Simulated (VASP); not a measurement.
# InAs: single point with PBE+D3(BJ)

The system is InAs, a slab with vacuum.

```
CELL_PARAMETERS angstrom
4.23000 0.00000 0.00000
-2.11500 3.66329 0.00000
0.00000 0.00000 28.00000
ATOMIC_POSITIONS crystal
In 0.33333 0.66667 0.51793
As 0.66667 0.33333 0.48207
```

```yaml
Program: VASP 6.6.1
Task: single point
Functional: PBE
Dispersion: D3(BJ)
Potentials_or_basis: VASP PAW PBE potentials, release 64 (In_d, As)
Cutoff: 400 eV
k_mesh: 9 × 9 × 1
Occupations: gaussian, width 0.01 eV
Spin: no spin polarisation
Dipole_correction: yes
Further_INCAR_settings: ALGO = Normal; EDIFF = 1e-06; NBANDS = 16; NELMDL = -8
```

The largest force is 0.911 eV/Å and the band gap on the k mesh is 0.73 eV (least direct gap 0.96 eV). The dispersion energy per atom is -0.140 eV.

Forces in eV/Å, atoms in the order of the input:
```
In   0.000  0.000 -0.911
As   0.000  0.000  0.911
```

Levels at points of the mesh, in eV from the valence-band top:
| k point | band 6 | band 7 | band 8 | band 9 | band 10 | band 11 | band 12 | band 13 |
| --- | --- | --- | --- | --- | --- | --- | --- | --- |
| (0.00, 0.00, 0.00) | -10.80 | -3.44 | 0.00 | 0.00 | 0.96 | 2.13 | 3.60 | 4.07 |

It took 2.1 min on 1 thread of Intel Xeon 8481C (shared host), peak memory 0.41 GiB.

Caveat: semilocal functionals underestimate gaps, and a narrow one can read as zero; spin-orbit coupling is left out, which moves the levels of the heavy elements.
